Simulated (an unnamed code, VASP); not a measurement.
**Two plane-wave programs on Cs**

Contents of INCAR:

```
PREC     = Accurate       # precision mode
ENCUT    = 520            # plane-wave cutoff, eV
EDIFF    = 1E-6           # SCF threshold, eV
ISMEAR   = 1              # smearing method
SIGMA    = 0.01           # smearing width, eV
LREAL    = F              # projectors in reciprocal space
LASPH    = T              # aspherical terms in the spheres
NELM     = 100            # most SCF steps
ALGO     = Normal         # electronic algorithm
ISIF     = 2              # what is computed and relaxed
LWAVE    = F              # write WAVECAR
LCHARG   = F              # write CHGCAR
NBANDS   = 10             # bands
```

The input KPOINTS:

```
Automatic mesh
0
Gamma
  8 8 8
```

POSCAR

```
Cs
1.0
   -2.8840810378      2.8840810378      2.8840810378
    2.8840810378     -2.8840810378      2.8840810378
    2.8840810378      2.8840810378     -2.8840810378
Cs
1
Direct
    0.0000000000      0.0000000000      0.0000000000
```

Input for the unnamed code:

```yaml
crystal:
  lattice:
    - [-2.8840810378, 2.8840810378, 2.8840810378]
    - [2.8840810378, -2.8840810378, 2.8840810378]
    - [2.8840810378, 2.8840810378, -2.8840810378]
  atoms:
    - { symbol: Cs, position: [0.0, 0.0, 0.0] }
hamiltonian:
  xc: lda
  pseudopotentials:
    kind: paw
    paw:
      Cs: "pseudopotentials/Cs.paw"
basis:
  ecutwfc: 420
  fft_grid_basis: typed
kpoints:
  mp_grid: { grid: [8, 8, 8], shift: [0, 0, 0] }
magnetization:
  spin_polarized: false
scf:
  occupations: { method: methfessel_paxton, width: 0.01 }
  lower_state_search: "off"
output:
  stress: true
```

Alike in both runs: task single point; functional LDA; k mesh 8 × 8 × 8; occupations methfessel-paxton of order 1, width 0.01 eV; no spin polarisation.

|  | VASP | unnamed code |
| --- | --- | --- |
| version | VASP 6.6.1 | unnamed code |
| potentials or method | VASP PAW LDA potentials, release 64 (Cs_sv), cutoff 520 eV | plane waves (420 eV) with PAW, scalar-relativistic |
| valence electrons in the cell | 9 | 9 |

|  | VASP | unnamed code | unnamed code less VASP |
| --- | --- | --- | --- |
| pressure (GPa) | 0.0 | 0.0 | +0.01 |

LDA's correlation is that of Perdew and Zunger in VASP and of Perdew and Wang (1992) in the unnamed code.

Spin-orbit coupling is off throughout.

How long it took:

- unnamed code: 0.67 s of wall time on 2 threads of an Arm Neoverse V2, started by `dft run input.yaml --threads 2 --pin off --max-ram 5120MiB --backend cpu --events-out ev --progress --plain --runs-dir out`.

Each run was timed once on a host shared with other jobs, which can slow it. A time includes anything else that the run computed. The unnamed code was a development build.
